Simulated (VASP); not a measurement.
# Ba2AsP3 in VASP: a series of runs

Aim: see how the results for Ba2AsP3 move with the level of theory and the settings. Levels: PBEsol, r2SCAN+rVV10. Tasks: single point.

Program: VASP 6.6.1. These are calculated values, not measurements. Logs are shortened: lines on timing, memory, paths and dates and some standing lists are left out, and cuts for length are marked.

### Step 1. The cell of the first run

The typed cell holds 6 atoms: a = 4.633 Å, b = 4.425 Å, c = 7.515 Å, α = 90.06°, β = 90.00°, γ = 90.00°.

### Step 2. Single point, PBEsol

Input file INCAR:

```
SYSTEM = Ba2AsP3
ALGO     = Normal         ! electronic algorithm
EDIFF    = 1E-6           ! SCF threshold, eV
ENCUT    = 500            ! plane-wave cutoff, eV
GGA      = PS             ! functional
GGA_COMPAT= .False.      
ISIF     = 2              ! what is computed and relaxed
ISMEAR   = -1             ! smearing method
LASPH    = .True.         ! aspherical terms in the spheres
LCHARG   = .False.        ! write CHGCAR
LREAL    = .False.        ! projectors in reciprocal space
LWAVE    = .False.        ! write WAVECAR
NBANDS   = 29             ! bands
NELM     = 120            ! most SCF steps
PREC     = Accurate       ! precision mode
SIGMA    = 0.05           ! smearing width, eV
```

Input file KPOINTS:

```
k-points
0
Gamma
  4 4 2
  0 0 0
```

Input file POSCAR:

```
Ba2AsP3
1.0
    4.6332998400     -0.0000991149      0.0029391205
    0.0002931306      4.4247247024     -0.0023577916
   -0.0054184955     -0.0037324079      7.5149402247
Ba As P
2 1 3
Direct
   -0.0004993212      0.0017386448     -0.0069289800
    0.4995287098      0.0024299644      0.5107104485
    0.9994897345      0.5024148625      0.6078868480
    0.4994818734      0.5019987819      0.1963607811
    0.4995042572      0.5017137971      0.9119689470
   -0.0005070436      0.5021639778      0.3054034886
```

Potentials or basis: VASP PAW PBE potentials, release 64 (Ba_sv, As, P).

Run with:

```sh
cat potpaw_PBE.64/Ba_sv/POTCAR potpaw_PBE.64/As/POTCAR potpaw_PBE.64/P/POTCAR > POTCAR
mpirun -np 1 vasp_std > vasp.out
```

OUTCAR:

```text
SYSTEM = Ba2AsP3
   EDIFF = 1E-6
   ENCUT = 500
   GGA = PS
   ISIF = 2
   ISMEAR = -1
   LASPH = .True.
   LREAL = .False.
   NELM = 120
   PREC = Accurate

 ion  position               nearest neighbor table
   1  1.000  0.002  0.993-   6 3.23   6 3.23   5 3.26   5 3.26   5 3.26   5 3.26   4 3.55   4 3.55
                             4 3.55   4 3.55   3 3.64   3 3.65   2 4.30   2 4.30   2 4.53   2 4.53
   2  0.500  0.002  0.511-   4 3.24   4 3.24   3 3.28   3 3.29   3 3.29   3 3.29   6 3.56   6 3.56
                             6 3.56   6 3.56   5 3.74   5 3.74   1 4.30   1 4.30   1 4.53   1 4.53
   3  0.999  0.502  0.608-   6 2.27   2 3.28   2 3.29   2 3.29   2 3.29   1 3.64   1 3.65
   4  0.499  0.502  0.196-   5 2.14   6 2.46   6 2.46   2 3.24   2 3.24   1 3.55   1 3.55   1 3.55
                             1 3.55
   5  0.500  0.502  0.912-   4 2.14   1 3.26   1 3.26   1 3.26   1 3.26   2 3.74   2 3.74
   6  0.999  0.502  0.305-   3 2.27   4 2.46   4 2.46   1 3.23   1 3.23   2 3.56   2 3.56   2 3.56
                             2 3.56

  LATTYP: Found a triclinic cell.
 ALAT       =     7.5149431050
 B/A-ratio  =     0.5887902647
 C/A-ratio  =     0.6165450235
 COS(alpha) =     0.0000445184
 COS(beta)  =     0.0000866719
 COS(gamma) =     0.0010295797

  Lattice vectors:

 A1 = (   0.0054184955,   0.0037324079,  -7.5149402247)
 A2 = (   0.0002931306,   4.4247247024,  -0.0023577916)
 A3 = (   4.6332998400,  -0.0000991149,   0.0029391205)

Analysis of symmetry for initial positions (statically):
=====================================================================
 Subroutine PRICEL returns:
 Original cell was already a primitive cell.

 Routine SETGRP: Setting up the symmetry group for a
 triclinic supercell.

 Subroutine GETGRP returns: Found  1 space group operations
 (whereof  1 operations were pure point group operations)
 out of a pool of  2 trial point group operations.

The static configuration has the point symmetry C_1 .

Analysis of symmetry for dynamics (positions and initial velocities):
=====================================================================
 Subroutine PRICEL returns:
 Original cell was already a primitive cell.

 Routine SETGRP: Setting up the symmetry group for a
 triclinic supercell.

 Subroutine GETGRP returns: Found  1 space group operations
 (whereof  1 operations were pure point group operations)
 out of a pool of  2 trial point group operations.

The dynamic configuration has the point symmetry C_1 .

 Subroutine INISYM returns: Found  1 space group operations
 (whereof  1 operations are pure point group operations),
 and found     1 'primitive' translations

----------------------------------------------------------------------------------------

                                     Primitive cell

  volume of cell :     154.0644

  direct lattice vectors                    reciprocal lattice vectors
     4.633299840 -0.000099115  0.002939121     0.215828799 -0.000014215  0.000155612
     0.000293131  4.424724702 -0.002357792     0.000004763  0.226002821  0.000112251
    -0.005418496 -0.003732408  7.514940225    -0.000084410  0.000070913  0.133068232

  length of vectors
     4.633300773  4.424725340  7.514943105     0.215828856  0.226002849  0.133068277

  position of ions in fractional coordinates (direct lattice)
     0.999500679  0.001738645  0.993071020
     0.499528710  0.002429964  0.510710448
     0.999489735  0.502414862  0.607886848
     0.499481873  0.501998782  0.196360781
     0.499504257  0.501713797  0.911968947
     0.999492956  0.502163978  0.305403489

  ion indices of the primitive-cell ions
   primitive index   ion index
                 1           1
                 2           2
                 3           3
                 4           4
                 5           5
                 6           6

----------------------------------------------------------------------------------------

 KPOINTS: k-points

Automatic generation of k-mesh.
 Grid dimensions read from file:
 generate k-points for:    4    4    2

 Generating k-lattice:

  Cartesian coordinates                     Fractional coordinates (reciprocal lattice)
     0.053957200 -0.000003554  0.000038903     0.250000000 -0.000000000  0.000000000
     0.000001191  0.056500705  0.000028063     0.000000000  0.250000000  0.000000000
    -0.000042205  0.000035457  0.066534116    -0.000000000  0.000000000  0.500000000

  Length of vectors
     0.053957214  0.056500712  0.066534139

  Shift w.r.t. Gamma in fractional coordinates (k-lattice)
     0.000000000  0.000000000  0.000000000

 Subroutine IBZKPT returns following result:
 ===========================================

 Found     20 irreducible k-points:

 Following reciprocal coordinates:
            Coordinates               Weight
  0.000000  0.000000  0.000000      1.000000
  0.250000  0.000000 -0.000000      2.000000
  0.500000  0.000000 -0.000000      1.000000
[... 65 lines left out ...]
  ---------------------------------------------------
  ext. energy  EPLUGINS =         0.00000000
  ---------------------------------------------------
  free energy    TOTEN  =       -31.37117107 eV

  energy without entropy =      -31.36108969  energy(sigma->0) =      -31.36613038

 E-fermi :   4.1767     XC(G=0):  -9.6721

 val. band max:        4.1483705306   @ k =   0.2500   0.0000   0.5000
 cond. band min:       4.3371697799   @ k =   0.0000   0.2500   0.5000
 fundamental gap:      0.1887992493
 Fermi energy:         4.1766508970

 k-point     1 :       0.0000    0.0000    0.0000
  band No.  band energies     occupation
      1     -23.0627      2.00000
      2     -23.0152      2.00000
      3      -9.3103      2.00000
      4      -8.3771      2.00000
      5      -8.3172      2.00000
      6      -8.3128      2.00000
[... 21 lines left out ...]
     28       8.0468      0.00000
     29       8.3028      0.00000

 k-point     2 :       0.2500    0.0000   -0.0000
  band No.  band energies     occupation
      1     -23.0510      2.00000
      2     -23.0139      2.00000
      3      -9.2373      2.00000
      4      -8.8374      2.00000
      5      -8.7111      2.00000
      6      -8.2699      2.00000
[... 21 lines left out ...]
     28       8.6838      0.00000
     29       8.8896      0.00000

 k-point     3 :       0.5000    0.0000   -0.0000
  band No.  band energies     occupation
      1     -23.0369      2.00000
      2     -23.0150      2.00000
      3      -9.2336      2.00000
      4      -9.2001      2.00000
      5      -8.5304      2.00000
      6      -8.5216      2.00000
[... 21 lines left out ...]
     28       7.9649      0.00000
     29       9.6991      0.00000

 k-point     4 :       0.0000    0.2500    0.0000
  band No.  band energies     occupation
      1     -23.0505      2.00000
      2     -23.0047      2.00000
      3      -9.5818      2.00000
      4      -8.7529      2.00000
      5      -8.5737      2.00000
      6      -8.3283      2.00000
[... 21 lines left out ...]
     28       8.4000      0.00000
     29       8.4008      0.00000

 k-point     5 :       0.2500    0.2500    0.0000
  band No.  band energies     occupation
      1     -23.0396      2.00000
      2     -23.0036      2.00000
      3      -9.3773      2.00000
      4      -8.6938      2.00000
      5      -8.6315      2.00000
      6      -8.4370      2.00000
[... 21 lines left out ...]
     28       8.4428      0.00000
     29       8.4860      0.00000
[... 382 lines left out ...]
     28       8.4204      0.00000
     29       8.7463      0.00000

 k-point    18 :      -0.0000    0.5000    0.5000
  band No.  band energies     occupation
      1     -23.0284      2.00000
      2     -23.0042      2.00000
      3      -9.7208      2.00000
      4      -9.1503      2.00000
      5      -8.3912      2.00000
      6      -8.3576      2.00000
[... 21 lines left out ...]
     28       9.0009      0.00000
     29       9.3743      0.00000

 k-point    19 :       0.2500    0.5000    0.5000
  band No.  band energies     occupation
      1     -23.0222      2.00000
      2     -22.9993      2.00000
      3      -9.4214      2.00000
      4      -8.9421      2.00000
      5      -8.4985      2.00000
      6      -8.4832      2.00000
[... 21 lines left out ...]
     28       9.5645      0.00000
     29       9.7223      0.00000

 k-point    20 :       0.5000    0.5000    0.5000
  band No.  band energies     occupation
      1     -23.0160      2.00000
      2     -22.9943      2.00000
      3      -8.7966      2.00000
      4      -8.7707      2.00000
      5      -8.6294      2.00000
      6      -8.6020      2.00000
[... 21 lines left out ...]
     28       8.9846      0.00000
     29       9.1232      0.00000

------------------------ aborting loop because EDIFF is reached ----------------------------------------

  FORCE on cell =-STRESS in cart. coord.  units (eV):
  Direction    XX          YY          ZZ          XY          YZ          ZX
  --------------------------------------------------------------------------------------
  -------------------------------------------------------------------------------------
  Total        0.6745890      0.7181766      0.6725934     -0.0019187      0.0104636      0.0036987
  in kB        7.0153207      7.4686065      6.9945687     -0.0199535      0.1088150      0.0384642
  external PRESSURE =       7.1594986 kB  Pullay stress =       0.0000000 kB

 VOLUME and BASIS-vectors are now :
 -----------------------------------------------------------------------------
  energy-cutoff  :      500.00
  volume of cell :      154.06
      direct lattice vectors                 reciprocal lattice vectors
     4.633299840 -0.000099115  0.002939121     0.215828799 -0.000014215  0.000155612
     0.000293131  4.424724702 -0.002357792     0.000004763  0.226002821  0.000112251
    -0.005418496 -0.003732408  7.514940225    -0.000084410  0.000070913  0.133068232

 POSITION                                       TOTAL-FORCE (eV/Angst)
 -----------------------------------------------------------------------------------
      4.62561      0.00389      7.46580         0.000153      0.000972     -0.023907
      2.31170      0.00880      3.83942        -0.000828     -0.001116      0.019567
      4.62779      2.22068      4.56999         0.000971      0.000047      0.067495
      2.31333      2.22042      1.47592         0.000593     -0.000578     -0.048499
      2.30956      2.21649      6.85368        -0.000592      0.000141      0.001058
      4.62944      2.22070      2.29684        -0.000297      0.000534     -0.015715
 -----------------------------------------------------------------------------------
    total drift:                                0.000090     -0.000263      0.000357

  FREE ENERGIE OF THE ION-ELECTRON SYSTEM (eV)
  ---------------------------------------------------
  free  energy   TOTEN  =       -31.3711710706 eV

  energy  without entropy=      -31.3610896930  energy(sigma->0) =      -31.36613038
```

It took 2 min on 1 thread of Intel Xeon 8259CL, shared host; peak memory 0.29 GiB.

What came out:

| Item | Value |
| --- | --- |
| Free energy | -31.3712 eV |
| Pressure | 0.7 GPa |
| Largest force | 0.068 eV/Å |
| Band gap on the k mesh | zero (bands 20 and 21 overlap by 0.83 eV) |

Forces on the atoms (eV/Å):
```
Ba   0.000  0.001 -0.024
Ba  -0.001 -0.001  0.020
As   0.001  0.000  0.067
P    0.001 -0.001 -0.048
P   -0.001  0.000  0.001
P    0.000  0.001 -0.016
```

Caveat: the k points lie up to 0.42 Å⁻¹ apart, too coarse for converged energies and pressures of a metal; the PAW data sets were made with another functional, which shifts forces and pressure a little; spin-orbit coupling is left out, which moves the levels of the heavy elements.

### Step 3. Single point, PBEsol

Input file INCAR:

```
ALGO     = Normal         # electronic algorithm
EDIFF    = 1E-6           # SCF threshold, eV
ENCUT    = 500            # plane-wave cutoff, eV
GGA      = PS             # functional
GGA_COMPAT= F            
ISIF     = 2              # what is computed and relaxed
ISMEAR   = -1             # smearing method
LASPH    = T              # aspherical terms in the spheres
LCHARG   = F              # write CHGCAR
LREAL    = F              # projectors in reciprocal space
LWAVE    = F              # write WAVECAR
NBANDS   = 29             # bands
NELM     = 120            # most SCF steps
PREC     = Accurate       # precision mode
SIGMA    = 0.03           # smearing width, eV
```

Input file KPOINTS:

```
k-points
0
Gamma
  4 6 4
```

Input file POSCAR:

```
Ba2AsP3
1.0
    4.5962636026      0.0000000000      0.0030056795
    0.0000000000      4.4509408391      0.0000000000
   -0.0050504611      0.0000000000      7.5199743919
Ba As P
2 1 3
Direct
   -0.0000055783      0.0000000000     -0.0117292459
    0.4999639069      0.0000000000      0.5071327067
    0.9999509494      0.5000000000      0.6047196360
    0.4999309875      0.5000000000      0.1916684026
    0.4999696935      0.5000000000      0.9068989513
   -0.0000099590      0.5000000000      0.3013105495
```

Potentials or basis: VASP PAW PBE potentials, release 64 (Ba_sv, As, P).

Run with:

```sh
cat potpaw_PBE.64/Ba_sv/POTCAR potpaw_PBE.64/As/POTCAR potpaw_PBE.64/P/POTCAR > POTCAR
mpirun -np 1 vasp_std > vasp.out
```

It took 4 min on 1 thread of Intel Xeon 8259CL, shared host; peak memory 0.34 GiB.

Results (log left out):

```yaml
Free_energy: -31.3401 eV
Pressure: 0.7 GPa
Largest_force: 0.070 eV/Å
Band_gap_on_the_k_mesh: zero (bands 20 and 21 overlap by 0.82 eV)
```

Forces in eV/Å, atoms in the order of the input:
```
Ba   0.000  0.000 -0.014
Ba   0.000  0.000  0.011
As   0.000  0.000  0.070
P    0.001  0.000 -0.041
P    0.000  0.000 -0.003
P    0.000  0.000 -0.022
```

Stress tensor (GPa, compression positive):
```
0.67 0.00 0.00
0.00 0.77 0.00
0.00 0.00 0.65
```

Levels at points of the mesh, in eV from the Fermi level:
```
           k point  band 17  band 18  band 19  band 20  band 21  band 22  band 23  band 24
(0.00, 0.00, 0.00)    -1.40    -1.11    -0.92    -0.35     0.20     2.08     2.22     2.90
(0.50, 0.00, 0.00)    -0.84    -0.79    -0.39    -0.33     1.11     1.23     2.50     2.52
(0.00, 0.50, 0.00)    -2.38    -1.74    -1.54    -1.32     1.11     2.11     2.18     2.54
(0.50, 0.50, 0.00)    -0.97    -0.87    -0.31    -0.24     1.08     1.39     2.99     3.03
(0.00, 0.00, 0.50)    -1.72    -1.58     0.37     0.49     0.68     1.11     1.40     2.10
(0.50, 0.00, 0.50)    -2.55    -2.35     0.12     0.13     2.06     2.10     2.26     2.38
(0.00, 0.50, 0.50)    -2.66    -1.74    -1.35    -0.19    -0.07     2.56     2.84     3.04
(0.50, 0.50, 0.50)    -1.50    -1.45    -1.37    -1.18     2.64     2.65     4.10     4.17
```

Caveat: the PAW data sets were made with another functional, which shifts forces and pressure a little; spin-orbit coupling is left out, which moves the levels of the heavy elements.

### Step 4. Single point, r2SCAN+rVV10

This run uses another cell than the first one, of 26.99 Å³/atom.

Input file POSCAR:

```
Ba2AsP3
1.0
    4.7563363992      0.0000000000      0.0034412031
    0.0000000000      4.4175608025      0.0000000000
   -0.0046361113      0.0000000000      7.7070281750
Ba As P
2 1 3
Direct
   -0.0000516650      0.0000000000     -0.0126606683
    0.4999860195      0.0000000000      0.5076816601
    0.9999822697      0.5000000000      0.5947472142
    0.4998789573      0.5000000000      0.1895892944
    0.4999512361      0.5000000000      0.9164776339
    0.0000531825      0.5000000000      0.3041658660
```

Input file INCAR.step1:

```
SYSTEM = Ba2AsP3
PREC = Accurate
ENCUT = 550
ISMEAR = -1
SIGMA = 0.03
LREAL = .False.
LASPH = .True.
NELM = 120
NBANDS = 29
GGA = PE
ALGO = Normal
EDIFF = 1E-5
LWAVE = .True.
LCHARG = .False.
GGA_COMPAT = .False.
```

Input file INCAR.step2:

```
SYSTEM = Ba2AsP3
PREC = Accurate
ENCUT = 550
EDIFF = 1E-6
ISMEAR = -1
SIGMA = 0.03
LREAL = .False.
LASPH = .True.
NELM = 120
ALGO = Normal
ISIF = 2
LWAVE = .False.
LCHARG = .False.
METAGGA = R2SCAN
LMIXTAU = .True.
LUSE_VDW = .True.
IVDW_NL = 2
BPARAM = 11.95
CPARAM = 0.0093
NBANDS = 29
ISTART = 1
GGA_COMPAT = .False.
```

Input file KPOINTS:

```
regular mesh
0
Gamma
  6 6 4
  0 0 0
```

Run with:

```sh
cat potpaw_PBE.64/Ba_sv/POTCAR potpaw_PBE.64/As/POTCAR potpaw_PBE.64/P/POTCAR > POTCAR
cp INCAR.step1 INCAR
mpirun -np 1 vasp_std > vasp.out
cp INCAR.step2 INCAR
mpirun -np 1 vasp_std > vasp.out
```

It took 26 min on 1 thread of Intel Xeon 8259CL, shared host; peak memory 0.76 GiB.

It converged, with:

* Free energy: -98.9564 eV
* Pressure: 0.6 GPa
* Largest force: 0.121 eV/Å
* Band gap on the k mesh: zero (bands 20 and 21 overlap by 0.67 eV)

Forces in eV/Å, atoms in the order of the input:
```
Ba   0.000  0.000 -0.013
Ba   0.000  0.000  0.008
As   0.000  0.000  0.028
P   -0.001  0.000 -0.121
P    0.000  0.000  0.087
P    0.001  0.000  0.011
```

Stress tensor (GPa, compression positive):
```
0.71 0.00 0.00
0.00 0.72 0.00
0.00 0.00 0.30
```

Levels at points of the mesh, in eV from the Fermi level:
| k point | band 18 | band 19 | band 20 | band 21 | band 22 | band 23 |
| --- | --- | --- | --- | --- | --- | --- |
| (0.00, 0.00, 0.00) | -1.24 | -0.70 | -0.68 | 0.67 | 2.18 | 2.49 |
| (0.50, 0.00, 0.00) | -1.07 | -0.12 | -0.07 | 1.22 | 1.28 | 2.67 |
| (0.00, 0.50, 0.00) | -1.87 | -1.52 | -1.32 | 0.97 | 2.46 | 2.69 |
| (0.50, 0.50, 0.00) | -0.79 | -0.57 | -0.46 | 1.13 | 1.34 | 3.12 |
| (0.00, 0.00, 0.50) | -1.65 | 0.37 | 0.45 | 0.91 | 1.51 | 1.54 |
| (0.50, 0.00, 0.50) | -2.33 | 0.28 | 0.29 | 1.92 | 1.93 | 2.65 |
| (0.00, 0.50, 0.50) | -2.11 | -1.36 | -0.24 | -0.14 | 3.06 | 3.13 |
| (0.50, 0.50, 0.50) | -1.39 | -1.33 | -1.27 | 2.45 | 2.48 | 4.29 |

Caveat: the PAW data sets were made with another functional, which shifts forces and pressure a little; spin-orbit coupling is left out, which moves the levels of the heavy elements.

### Step 5. Summary

| level | cell | k mesh | cutoff (eV) | smearing | gap on the mesh (eV) | pressure (GPa) | largest force (eV/Å) |
| --- | --- | --- | --- | --- | --- | --- | --- |
| PBEsol | a = 4.633, b = 4.425, c = 7.515 Å, angles 90.1, 90.0, 90.0°, 6 atoms, atomic positions A | 4 × 4 × 2 | 500 | fermi-dirac 0.05 eV | none | 0.7 | 0.07 |
| PBEsol | a = 4.596, b = 4.451, c = 7.520 Å, 6 atoms, atomic positions B | 4 × 6 × 4 | 500 | fermi-dirac 0.03 eV | none | 0.7 | 0.07 |
| r2SCAN+rVV10 | a = 4.756, b = 4.418, c = 7.707 Å, 6 atoms, atomic positions C | 6 × 6 × 4 | 550 | fermi-dirac 0.03 eV | none | 0.6 | 0.12 |

Alike in all rows: task single point; potentials or basis VASP PAW PBE potentials, release 64 (Ba_sv, As, P); no spin polarisation.

Caveats: some runs use coarse meshes; the PAW data sets were made with another functional, which shifts forces and pressure a little; spin-orbit coupling is left out, which moves the levels of the heavy elements.

Absolute energies hang on the potentials; compare differences alone.
